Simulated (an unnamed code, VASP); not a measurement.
One calculation of Ta, two programs

```xyz
1
Lattice="-1.6843 1.6513 1.6513 1.6513 -1.6843 1.6513 1.6513 1.6513 -1.6843" Properties=species:S:1:pos:R:3 pbc="T T T"
Ta    0.0000    0.0000    0.0000
```

Change from the starting cell: equal xy, yz and zx shear strains of -2 %, crystal datasets.

Alike in both runs: task electric field gradients; functional PBEsol; k mesh 17 × 17 × 17; occupations fermi-dirac, width 0.08 eV; no spin polarisation.

|  | VASP | unnamed code |
| --- | --- | --- |
| version | VASP 6.6.1 | unnamed code |
| potentials or method | VASP PAW PBE potentials, release 64 (Ta_pv), cutoff 520 eV | all-electron PAW with datasets made for the crystal, scalar-relativistic |

The unnamed code gave:

```
pressure (GPa)                                                : -3.7
traceless stress, the component that is largest in VASP (GPa) : 1.40
size of Vzz on the site where it differs most (V/Å²)          : 24.0
```

**Question.** What did VASP give for the same quantities?

**Answer.** Pressure (GPa): -3.5; traceless stress, the component that is largest in VASP (GPa): 1.43; size of Vzz on the site where it differs most (V/Å²): 32.0.

VASP's potentials were made for PBE, not for PBEsol. The unnamed code ran all-electron here, and VASP with PAW potentials.

Spin-orbit coupling is off throughout.

How long it took:

- unnamed code: 45 s of wall time on 1 thread of an Arm Neoverse V1, started by `dft run input.yaml --threads 1 --pin off --max-ram 3072MiB --backend cpu --events-out ev --progress --plain --runs-dir out`.

Each time is that of a single run on a shared host, so it is rough. A run may also have computed things that aren't shown. The unnamed code was a development build.
